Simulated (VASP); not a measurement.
Set up this calculation in VASP 6.6.1, as the native input.

- Task: single point
- Functional: PBEsol
- Potentials or basis: VASP PAW PBE potentials, release 64 (Cr_pv)
- Cutoff: 520 eV
- k mesh: 14 × 14 × 14
- Occupations: gaussian, width 0.1 eV
- Spin: no spin polarisation
- Dipole correction: no
- Further INCAR settings: ALGO = Normal; EDIFF = 1e-06; NBANDS = 19

The structure of Cr lies in POSCAR:

```
Cr
1.0
    2.8705745011      0.0000000000      0.0000000000
    0.0000000000      2.8705745011      0.0000000000
    0.0000000000      0.0000000000      2.7836634278
Cr
2
Direct
    0.0000000000      0.0000000000      0.0000000000
    0.5000000000      0.5000000000      0.5000000000
```

This cell differs from its parent crystal: biaxial strain in the a-b plane: +2.0 %, then relaxed in part.

These files were run (other wordings do the same):

INCAR

```
SYSTEM = Cr
ALGO = Normal
EDIFF = 1E-6
ENCUT = 520
GGA = PS
ISIF = 2
ISMEAR = 0
LASPH = .True.
LCHARG = .True.
LELF = .True.
LREAL = .False.
LVHAR = .True.
LWAVE = .False.
NBANDS = 19
NELM = 80
PREC = Accurate
SIGMA = 0.1
```

KPOINTS

```
k-points
0
Gamma
  14 14 14
  0 0 0
```

Potentials or basis: VASP PAW PBE potentials, release 64 (Cr_pv).

Command:

```bash
$ cat potpaw_PBE.64/Cr_pv/POTCAR > POTCAR
$ mpirun -np 1 vasp_std > vasp.out
```

Results of the run:

* Pressure: -8.0 GPa
* Band gap on the k mesh: zero (band 12 reaches 12.09 eV, above the bottom of band 13 at 10.42 eV)

Caveat: the cell differs from its parent crystal (biaxial strain in the a-b plane: +2.0 %, then relaxed in part); the PAW data sets were made with another functional, which shifts forces and pressure a little; the run has no spin polarisation.

Wall time 32 s on 1 thread of Intel(R) Xeon(R) 6975P-C (Granite Rapids), on a shared host, peak memory 0.21 GiB.
